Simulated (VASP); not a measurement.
A run of VASP 6.6.1 is set up as follows.

INCAR

```
PREC = Accurate
ENCUT = 520
EDIFF = 1E-7
ISMEAR = 0
SIGMA = 0.05
LREAL = False
LASPH = True
NELM = 100
ALGO = Normal
ISIF = 2
LWAVE = False
LCHARG = False
GGA = CA
NBANDS = 20
```

KPOINTS

```
regular mesh
0
Gamma
  12 12 2
```

File POSCAR:

```
Te2Mo
1.0
    3.5602328140      0.0000000000      0.0000000000
   -1.7801164070      3.0832520603      0.0000000000
    0.0000000000      0.0000000000     17.5240578200
Te Mo
2 1
Direct
    0.3333333333      0.6666666667      0.8978554500
    0.3333333333      0.6666666667      0.1021445500
    0.0065178549      0.0972998620      0.0000000000
```

Potentials or basis: VASP PAW LDA potentials, release 64 (Te, Mo_sv).

Launch:

```sh
$ cat potpaw_LDA.64/Te/POTCAR potpaw_LDA.64/Mo_sv/POTCAR > POTCAR
$ mpirun -np 1 vasp_std > vasp.out
```

**Question.** Predict the band gap on the k mesh.

**Answer.** 0.60 eV (least direct gap 0.83 eV).

**Question.** What does it give for the largest force?

**Answer.** 4.395 eV/Å.

Forces on the atoms (eV/Å):
```
Te  -0.725  2.075 -0.528
Te  -0.725  2.075  0.528
Mo   1.451 -4.149  0.000
```

Caveat: the cell differs from its parent crystal (atom 3 (Mo) moved by (-0.150, +0.300) A along x and y); there is no dipole correction, which matters where the two faces differ; spin-orbit coupling is left out, which moves the levels of the heavy elements.

The LDA single point behind this (3 atoms in its input) took 27 min on one MPI rank of AMD EPYC 9755. The host was shared with other jobs, which can slow a run.
